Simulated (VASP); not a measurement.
A run of VASP 6.6.1 is set up as follows.

File POSCAR:

```
MoS2
1.0
    3.2341235177      0.0000000000      0.0000000000
   -1.6170617589      2.8008331253      0.0000000000
    0.0000000000      0.0000000000     25.9200000000
S Mo
2 1
Direct
    0.6666666667      0.3333333333      0.2976215771
    0.6666666667      0.3333333333      0.4161842242
    0.3333333333      0.6666666667      0.3569068147
```

File INCAR.step1:

```
SYSTEM = MoS2
ALGO = Normal ; DIPOL = 0.5 0.5 0.357
EDIFF = 1E-5 ; ENCUT = 440
GGA = PE ; GGA_COMPAT = .FALSE.
IDIPOL = 3 ; ISMEAR = 0
LASPH = .TRUE. ; LCHARG = .FALSE.
LDIPOL = .TRUE. ; LREAL = .FALSE.
LWAVE = .TRUE. ; NBANDS = 20
NELM = 120 ; NELMDL = -8
PREC = Accurate ; SIGMA = 0.04
```

INCAR.step2

```
SYSTEM = MoS2
ALGO = Normal ; BPARAM = 11.95
CPARAM = 0.0093 ; DIPOL = 0.5 0.5 0.357
EDIFF = 1E-6 ; ENCUT = 440
GGA_COMPAT = .FALSE. ; IDIPOL = 3
ISIF = 2 ; ISMEAR = 0
ISTART = 1 ; IVDW_NL = 2
LASPH = .TRUE. ; LCHARG = .FALSE.
LDIPOL = .TRUE. ; LMIXTAU = .TRUE.
LREAL = .FALSE. ; LUSE_VDW = .TRUE.
LWAVE = .FALSE. ; METAGGA = R2SCAN
NBANDS = 20 ; NELM = 120
PREC = Accurate ; SIGMA = 0.04
```

Contents of KPOINTS:

```
k-points
0
G
  12 12 1
  0 0 0
```

Potentials or basis: VASP PAW PBE potentials, release 64 (S, Mo_sv).

Run with:

```sh
$ cat potpaw_PBE.64/S/POTCAR potpaw_PBE.64/Mo_sv/POTCAR > POTCAR
$ cp INCAR.step1 INCAR
$ mpirun -np 1 vasp_std > vasp.out
$ cp INCAR.step2 INCAR
$ mpirun -np 1 vasp_std > vasp.out
```

Estimate the band gap on the k mesh.

1.32 eV (least direct gap 1.60 eV).

What does it give for the largest force?

0.010 eV/Å.

Forces on the atoms (eV/Å):
```
S    0.000  0.000 -0.010
S    0.000  0.000  0.010
Mo   0.000  0.000  0.000
```

Caveat: the PAW data sets were made with another functional, which shifts forces and pressure a little.

The VASP run behind this (3 atoms in its input) took 9.6 min of wall time on one MPI rank of Intel Xeon 8259CL. The host was shared with other jobs.
